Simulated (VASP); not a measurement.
**Ge: single point with PBEsol**

**Experimental background.**

“Electronic and optical properties of SixGe1-x-ySny alloys lattice-matched to Ge”, 2021, arxiv:2109.02782 reports, for a bulk crystal of Ge at 300 K: band gap 0.807 eV (direct).

Ge:

```
Ge
1.0
     0.00000    2.82891    2.82891
     2.82891    0.00000    2.82891
     2.82891    2.82891    0.00000
Ge
2
Cartesian
  0.0000 0.0000 0.0000
  1.4145 1.4145 1.4145
```

| Item | Value |
| --- | --- |
| Program | VASP 6.6.1 |
| Task | single point |
| Functional | PBEsol |
| Potentials or basis | VASP PAW PBE potentials, release 64 (Ge_d) |
| Cutoff | 500 eV |
| k mesh | 6 × 6 × 6 |
| Occupations | fermi-dirac, width 0.05 eV |
| Spin | no spin polarisation |

| Item | Value |
| --- | --- |
| Pressure | 0.2 GPa |
| Band gap on the k mesh | zero (filled and empty bands touch) |

Levels at points of the mesh, in eV from the Fermi level:
| k point | band 10 | band 11 | band 12 | band 13 | band 14 | band 15 | band 16 | band 17 | band 18 | band 19 |
| --- | --- | --- | --- | --- | --- | --- | --- | --- | --- | --- |
| (0.00, 0.00, 0.00) | -24.52 | -12.82 | -0.03 | -0.02 | -0.02 | -0.02 | 2.50 | 2.50 | 2.50 | 6.19 |
| (0.50, 0.00, 0.00) | -24.49 | -10.72 | -7.65 | -1.43 | -1.43 | 0.10 | 3.68 | 3.68 | 6.94 | 10.41 |
| (0.50, 0.50, 0.00) | -24.48 | -8.93 | -8.93 | -3.11 | -3.11 | 0.64 | 0.64 | 9.47 | 9.47 | 11.49 |

Run time: 17 s on 1 thread of Intel Xeon 8481C, on a shared host, peak memory 0.16 GiB.

A measured gap of Ge is 0.807 eV (direct; 300 K; “Electronic and optical properties of SixGe1-x-ySny alloys lattice-matched to Ge”, 2021, arxiv:2109.02782); the calculated 0.00 eV misses it by -0.81 eV. 3 values of this kind are on record (0.666 to 0.807 eV); this one was drawn at random among those near their median. Spin-orbit coupling on Ge is left out. The value is that of PBEsol on a finite k mesh, which can miss the band edges, without temperature or zero-point motion. Semilocal functionals fall short of measured gaps as a rule.

Caveat: semilocal functionals underestimate gaps, and a narrow one can read as zero; the PAW data sets were made with another functional, which shifts forces and pressure a little.
